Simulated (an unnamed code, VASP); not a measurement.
# ZnS in VASP and in the unnamed code

File INCAR:

```
  PREC = Accurate
  ENCUT = 520
  EDIFF = 1E-6
  ISMEAR = 0
  SIGMA = 0.05
  LREAL = False
  LASPH = True
  NELM = 100
  ALGO = Normal
  ISIF = 2
  LWAVE = False
  LCHARG = True
  GGA = PE
  LELF = True
  LVHAR = True
  NBANDS = 46
```

File KPOINTS:

```
regular mesh
0
Gamma
  7 7 3
```

POSCAR

```
ZnS
1.0
   -2.7046500000     -2.7046500000      0.0000000000
    2.7046500000     -2.7046500000      0.0000000000
    0.0000000000      0.0000000000     11.5686000000
Zn S
4 4
Direct
    0.0000000000      0.0000000000      0.8767212541
    0.5000000000      0.5000000000      0.1753442508
    0.0000000000      0.0000000000      0.4091365852
    0.5000000000      0.5000000000      0.6429289197
    0.5000000000      0.0000000000      0.2922404180
    0.0000000000      0.5000000000      0.5260327525
    0.5000000000      0.0000000000      0.7598250869
    0.0000000000      0.5000000000      0.0584480836
```

Input for the unnamed code:

```yaml
crystal:
  lattice:
    - [-2.70465, -2.70465, 0.0]
    - [2.70465, -2.70465, 0.0]
    - [0.0, 0.0, 11.5686]
  atoms:
    - { symbol: Zn, position: [0.0, 0.0, 0.8767212541] }
    - { symbol: Zn, position: [0.5, 0.5, 0.1753442508] }
    - { symbol: Zn, position: [0.0, 0.0, 0.4091365852] }
    - { symbol: Zn, position: [0.5, 0.5, 0.6429289197] }
    - { symbol: S, position: [0.5, 0.0, 0.292240418] }
    - { symbol: S, position: [0.0, 0.5, 0.5260327525] }
    - { symbol: S, position: [0.5, 0.0, 0.7598250869] }
    - { symbol: S, position: [0.0, 0.5, 0.0584480836] }
basis:
  ecutwfc: 420
kpoints:
  mp_grid: { grid: [7, 7, 3] }
hamiltonian:
  xc: pbe
scf:
  occupations: { method: gaussian, width: 0.05 }
output:
  forces: true
  stress: true
  eigenvalues: true
```

Alike in both runs: task single point; functional PBE; k mesh 7 × 7 × 3; occupations gaussian, width 0.05 eV; no spin polarisation.

|  | VASP | unnamed code |
| --- | --- | --- |
| version | VASP 6.6.1 | unnamed code |
| potentials or method | VASP PAW PBE potentials, release 64 (Zn, S) | scalar-relativistic, plane waves, PAW |
| plane-wave cutoff (eV) | 520 | 420 |
| valence electrons in the cell | 72 | 72 |

The unnamed code gave:

```
gap on the k mesh at the Fermi level (eV)                     : 0.83
least direct gap on the mesh (eV)                             : 0.87
pressure (GPa)                                                : -1.2
traceless stress, the component that is largest in VASP (GPa) : -2.74
rms of the force components (eV/Å)                            : 0.557
```

**Question.** Which values does VASP return?

**Answer.** gap on the k mesh at the Fermi level (eV): 0.83; least direct gap on the mesh (eV): 0.88; pressure (GPa): -1.1; traceless stress, the component that is largest in VASP (GPa): -2.73; rms of the force components (eV/Å): 0.561.

Atom by atom the forces differ by 0.005 eV/Å (rms over components).

Cost of the runs:

- unnamed code: 13 s of wall time on 2 threads of an Arm Neoverse V2, started by `dft run input.yaml --threads 2 --pin off --max-ram 5120MiB --backend cpu --events-out ev --progress --plain --runs-dir out`.

Each run was timed once on a shared host, so it is rough. A time includes anything else that the run computed. The unnamed code was a development build.
